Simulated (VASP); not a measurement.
## Hf: single point with r2SCAN

Crystal: Hf.

```xyz
2
Lattice="3.2400 0.0000 0.0000 -1.6200 2.8059 0.0000 0.0000 0.0000 5.1174" Properties=species:S:1:pos:R:3 pbc="T T T"
Hf    0.0000    1.8706    1.2794
Hf    1.6200    0.9353    3.8381
```

```
Program             : VASP 6.6.1
Task                : single point
Functional          : r2SCAN
Potentials or basis : VASP PAW PBE potentials, release 64 (Hf_pv)
Cutoff              : 520 eV
k mesh              : 16 × 16 × 10
Occupations         : gaussian, width 0.05 eV
Spin                : no spin polarisation
```

| Quantity | Value |
| --- | --- |
| Pressure | -4.7 GPa |
| Band gap on the k mesh | zero (bands 10 and 11 overlap by 1.82 eV) |

Stress tensor (GPa, compression positive):
```
-4.63  0.00  0.00
 0.00 -4.63  0.00
 0.00  0.00 -4.87
```

Levels at points of the mesh, in eV from the Fermi level:
```tsv
k point	band 6	band 7	band 8	band 9	band 10	band 11	band 12	band 13	band 14	band 15
(0.00, 0.00, 0.00)	-31.52	-7.64	-3.74	0.27	1.30	1.30	1.60	2.13	2.13	2.81
(0.50, 0.00, 0.00)	-31.60	-3.45	-2.72	-2.21	-1.09	0.86	0.95	1.73	5.92	6.40
(0.00, 0.00, 0.50)	-31.58	-5.64	-5.64	0.16	0.16	1.20	1.20	1.20	1.20	4.92
(0.50, 0.00, 0.50)	-31.70	-3.42	-3.42	-0.98	-0.98	0.94	0.94	2.77	2.77	6.11
```

Wall time 4.8 min on 1 thread of Intel(R) Xeon(R) Platinum 8488C (Sapphire Rapids), with other jobs on the host, peak memory 0.25 GiB.

Caveat: the cell stands under tension; the PAW data sets were made with another functional, which shifts forces and pressure a little; spin-orbit coupling is left out, which moves the levels of the heavy elements.
